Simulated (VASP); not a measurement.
# Fe (Im-3m) in VASP: settings compared, part 2 of 2

VASP 6.6.1. Earlier steps stand in the parts before.

### 4 Single point, PBEsol+U, collinear spin, ferromagnetic start

POSCAR reads:

```
Fe
1.0
   -1.4430000000      1.4430000000      1.4430000000
    1.4430000000     -1.4430000000      1.4430000000
    1.4430000000      1.4430000000     -1.4430000000
Fe
1
Direct
    0.0000000000      0.0000000000      0.0000000000
```

INCAR.step1 reads:

```
SYSTEM = Fe
ALGO     = Normal         ! electronic algorithm
EDIFF    = 1E-6           ! SCF threshold, eV
ENCUT    = 520            ! plane-wave cutoff, eV
GGA      = PS             ! functional
GGA_COMPAT= .False.      
ISIF     = 2              ! what is computed and relaxed
ISMEAR   = 0              ! smearing method
ISPIN    = 2              ! spin polarisation
LASPH    = .True.         ! aspherical terms in the spheres
LCHARG   = .True.         ! write CHGCAR
LDAU     = .True.         ! DFT+U
LDAUJ    = 0            
LDAUL    = 2              ! shell
LDAUPRINT= 1            
LDAUTYPE = 2            
LDAUU    = 5.3            ! U, eV
LMAXMIX  = 4              ! l up to which the mixer works
LORBIT   = 11             ! projections on sites
LREAL    = .False.        ! projectors in reciprocal space
LWAVE    = .False.        ! write WAVECAR
MAGMOM   = 3              ! initial moments
NBANDS   = 14             ! bands
NEDOS    = 2001           ! points of the DOS
NELM     = 200            ! most SCF steps
PREC     = Accurate       ! precision mode
SIGMA    = 0.1            ! smearing width, eV
```

KPOINTS.step1 reads:

```
k-points
0
Gamma
  13 13 13
  0 0 0
```

INCAR.step2 reads:

```
SYSTEM = Fe
ALGO     = Normal         ! electronic algorithm
EDIFF    = 1E-6           ! SCF threshold, eV
ENCUT    = 520            ! plane-wave cutoff, eV
GGA      = PS             ! functional
GGA_COMPAT= .False.      
ICHARG   = 11             ! starting density
ISIF     = 2              ! what is computed and relaxed
ISMEAR   = -5             ! smearing method
ISPIN    = 2              ! spin polarisation
LASPH    = .True.         ! aspherical terms in the spheres
LCHARG   = .False.        ! write CHGCAR
LDAU     = .True.         ! DFT+U
LDAUJ    = 0            
LDAUL    = 2              ! shell
LDAUPRINT= 1            
LDAUTYPE = 2            
LDAUU    = 5.3            ! U, eV
LMAXMIX  = 4              ! l up to which the mixer works
LORBIT   = 10             ! projections on sites
LREAL    = .False.        ! projectors in reciprocal space
LWAVE    = .False.        ! write WAVECAR
MAGMOM   = 3              ! initial moments
NEDOS    = 1001           ! points of the DOS
NELM     = 200            ! most SCF steps
PREC     = Accurate       ! precision mode
SIGMA    = 0.1            ! smearing width, eV
```

KPOINTS.step2 reads:

```
k-points
0
Gamma
  20 20 20
  0 0 0
```

Launch:

```console
cat potpaw_PBE.64/Fe/POTCAR > POTCAR
cp INCAR.step1 INCAR
cp KPOINTS.step1 KPOINTS
mpirun -np 1 vasp_std > vasp.out
cp INCAR.step2 INCAR
cp KPOINTS.step2 KPOINTS
mpirun -np 1 vasp_std > vasp.out
```

Run time: 34 s. Hardware: 1 thread of Intel Xeon 6975P-C (Granite Rapids), shared host; peak memory 0.19 GiB.

The run converged. Its results:

* Net moment: 2.93 μB per cell
* Site moments: Fe +3.07 μB
* Valence electrons inside the program's atomic spheres: Fe 7.21

Levels at points of the mesh, in eV from the Fermi level:
Spin up:
```tsv
k point	band 2	band 3	band 4	band 5	band 6	band 7	band 8	band 9
(0.00, 0.00, 0.00)	-5.27	-5.27	-5.27	-4.10	-4.10	24.06	24.06	24.06
(0.50, 0.00, 0.00)	-6.20	-4.05	-3.97	-2.85	0.07	5.11	17.44	18.75
(0.50, 0.50, 0.50)	-7.29	-3.09	-3.09	-3.09	9.01	9.01	9.01	12.19
```
Spin down:
```
           k point  band 1  band 2  band 3  band 4  band 5  band 6  band 7
(0.00, 0.00, 0.00)   -8.46    0.46    0.46    0.46    3.23    3.23   23.63
(0.50, 0.00, 0.00)   -2.97   -0.82    0.10    2.87    3.35    3.51    8.57
(0.50, 0.50, 0.50)   -1.56   -1.56    3.05    3.05    3.05    9.33    9.33
```

Eigenvalues of the final occupation matrices:
```csv
site,spin,trace,eigenvalues
site 1 d,1,4.72,0.94 0.94 0.94 0.95 0.95
site 1 d,2,1.50,0.19 0.19 0.37 0.37 0.37
```

Caveat: the PAW data sets were made with another functional, which shifts forces and pressure a little; the U is typed as a test and isn't derived for this compound; tetrahedron occupations give inexact forces and stress in metals.

### 5 Elastic constants, PBE, collinear spin, ferromagnetic start

INCAR reads:

```
SYSTEM = Fe
PREC = Accurate ; ENCUT = 600
EDIFF = 1E-8 ; ISMEAR = -1
SIGMA = 0.05 ; LREAL = .False.
LASPH = .True. ; NELM = 150
ALGO = Fast ; ISIF = 3
LWAVE = .False. ; LCHARG = .False.
ISPIN = 2 ; MAGMOM = 3
LORBIT = 11 ; LMAXMIX = 4
GGA = PE ; NBANDS = 14
IBRION = 6 ; NFREE = 2
POTIM = 0.015 ; NSW = 1
```

KPOINTS reads:

```
Automatic mesh
0
Gamma
  11 11 11
  0 0 0
```

POSCAR is that of step 4.

Potentials or basis: VASP PAW PBE potentials, release 64 (Fe).

Launch:

```console
cat potpaw_PBE.64/Fe/POTCAR > POTCAR
mpirun -np 1 vasp_std > vasp.out
```

OUTCAR:

```text
SYSTEM = Fe
   PREC = Accurate
   ENCUT = 600
   EDIFF = 1E-8
   ISMEAR = -1
   LREAL = .False.
   LASPH = .True.
   NELM = 150
   ISIF = 3
   ISPIN = 2
   LORBIT = 11
   GGA = PE
   IBRION = 6
   NFREE = 2
   POTIM = 0.015
   NSW = 1

 ion  position               nearest neighbor table
   1  0.000  0.000  0.000-

  LATTYP: Found a body centered cubic cell.
 ALAT       =     2.8860000000

  Lattice vectors:

 A1 = (  -1.4430000000,   1.4430000000,   1.4430000000)
 A2 = (   1.4430000000,  -1.4430000000,   1.4430000000)
 A3 = (   1.4430000000,   1.4430000000,  -1.4430000000)

Analysis of symmetry for initial positions (statically):
[... 1250 lines left out ...]
  --------------------------------------------------------------------------------
  x     0.00000     0.00000     0.00000     0.00000     0.00000     0.00000
  y     0.00000     0.00000     0.00000     0.00000     0.00000     0.00000
  z     0.00000     0.00000     0.00000     0.00000     0.00000     0.00000

 Eigenvectors and eigenvalues of the dynamical matrix
 ----------------------------------------------------

   1 f  =    0.000000 THz     0.000000 2PiTHz    0.000000 cm-1     0.000000 meV
             X         Y         Z           dx          dy          dz
      0.000000  0.000000  0.000000     1.000000    0.000000    0.000000

   2 f  =    0.000000 THz     0.000000 2PiTHz    0.000000 cm-1     0.000000 meV
             X         Y         Z           dx          dy          dz
      0.000000  0.000000  0.000000     0.000000    1.000000    0.000000

   3 f  =    0.000000 THz     0.000000 2PiTHz    0.000000 cm-1     0.000000 meV
             X         Y         Z           dx          dy          dz
      0.000000  0.000000  0.000000     0.000000    0.000000    1.000000

--------------------------------------------------------------------------------------------------------

 ELASTIC MODULI CONTR FROM IONIC RELAXATION (kBar)
 Direction    XX          YY          ZZ          XY          YZ          ZX
 --------------------------------------------------------------------------------
 XX           0.0000      0.0000      0.0000      0.0000      0.0000      0.0000
 YY           0.0000      0.0000      0.0000      0.0000      0.0000      0.0000
 ZZ           0.0000      0.0000      0.0000      0.0000      0.0000      0.0000
 XY           0.0000      0.0000      0.0000      0.0000      0.0000      0.0000
 YZ           0.0000      0.0000      0.0000      0.0000      0.0000      0.0000
 ZX           0.0000      0.0000      0.0000      0.0000      0.0000      0.0000
 --------------------------------------------------------------------------------

 TOTAL ELASTIC MODULI (kBar)
 Direction    XX          YY          ZZ          XY          YZ          ZX
 --------------------------------------------------------------------------------
 XX        2162.5856   1096.8283   1096.8283      0.0000      0.0000     -0.0000
 YY        1096.8283   2162.5856   1096.8283      0.0000      0.0000     -0.0000
 ZZ        1096.8283   1096.8283   2162.5856      0.0000     -0.0000     -0.0000
 XY           0.0000      0.0000      0.0000    639.9001      0.0000      0.0000
 YZ           0.0000      0.0000     -0.0000      0.0000    639.9001      0.0000
 ZX          -0.0000     -0.0000     -0.0000      0.0000      0.0000    639.9001
 --------------------------------------------------------------------------------

 total charge

# of ion       s       p       d       tot
------------------------------------------
    1        0.465   0.491   6.203   7.158

 magnetization (x)

# of ion       s       p       d       tot
------------------------------------------
    1       -0.013  -0.054   2.354   2.286
```

Run time: 28 min. Hardware: 1 thread of AMD EPYC 7R13, shared host; peak memory 0.29 GiB.

Results:

```yaml
Net_moment: 2.28 μB per cell
Site_moments: Fe +2.29 μB
Valence_electrons_inside_the_program's_atomic_spheres: Fe 7.16
Elastic_constants_C11_C12_C44: 207, 100, 64 GPa
Voigt_bulk_modulus: 136 GPa
```

Elastic tensor in Voigt notation (GPa, in the Cartesian axes of the cell as first typed):
```
207 100 100   0   0   0
100 207 100   0   0   0
100 100 207   0   0   0
  0   0   0  64   0   0
  0   0   0   0  64   0
  0   0   0   0   0  64
```

Clamped-ion elastic tensor (GPa):
```
207 100 100   0   0   0
100 207 100   0   0   0
100 100 207   0   0   0
  0   0   0  64   0   0
  0   0   0   0  64   0
  0   0   0   0   0  64
```

Pressure term: the cell is under a tension of 9.5 GPa (a pressure of −9.5 GPa), the mean of the first three numbers on OUTCAR's first "in kB" line. With IBRION = 6, VASP's tables follow a convention in which the nine constants of the upper-left block (C11, C12, …, C33) lack the cell's pressure, while stability, moduli and sound speeds follow from the slopes of stress against strain, which include it. So 9.5 GPa was taken from those nine, and the others, such as C44, are unchanged. That makes C11 207 GPa in place of 216, and the Voigt bulk modulus 136 GPa in place of 145. The table in the OUTCAR excerpt is as VASP printed it.

Caveat: the cell is under stress, which shifts elastic constants.

### 6 The runs side by side

| task | level | potentials or basis | U | cell | k mesh | cutoff (eV) | smearing | k mesh for the DOS | occupations for the DOS | ions in elastic constants | gap on the mesh (eV) | pressure (GPa) | moment (μB) |
| --- | --- | --- | --- | --- | --- | --- | --- | --- | --- | --- | --- | --- | --- |
| single point | LDA+U | VASP PAW LDA potentials, release 64 (Fe) | Fe d U = 7.0 eV | a = 2.499 Å, angles 109.5°, 1 atom | 13 × 13 × 13, shifted | 600 | gaussian 0.01 eV | - | - | - | none | 0.5 | 3.04 |
| single point | RPBE+U | VASP PAW PBE potentials, release 64 (Fe) | Fe d U = 3.0 eV | a = 2.619 Å, angles 109.5°, 1 atom | 13 × 13 × 13 | 600 | methfessel-paxton 0.05 eV | - | - | - | none | -5.9 | 2.93 |
| single point | PBEsol+U | VASP PAW PBE potentials, release 64 (Fe) | Fe d U = 5.3 eV | a = 2.499 Å, angles 109.5°, 1 atom | 13 × 13 × 13 | 520 | gaussian 0.1 eV | 20 × 20 × 20 | tetrahedron | - | - | - | 2.93 |
| elastic constants | PBE | VASP PAW PBE potentials, release 64 (Fe) | - | a = 2.499 Å, angles 109.5°, 1 atom | 11 × 11 × 11 | 600 | fermi-dirac 0.05 eV | - | - | relaxed | - | - | 2.28 |

Alike in all rows: spin collinear, ferromagnetic start.

Caveats: the U is typed as a test and isn't derived for this compound (at least some runs); the PAW data sets were made with another functional, which shifts forces and pressure a little (at least some runs); the cell stands under tension (at least some runs); tetrahedron occupations give inexact forces and stress in metals (at least some runs); the cell is under stress, which shifts elastic constants (at least some runs).

Total energies depend on the potentials used, so only differences within one code and one set of settings carry meaning.
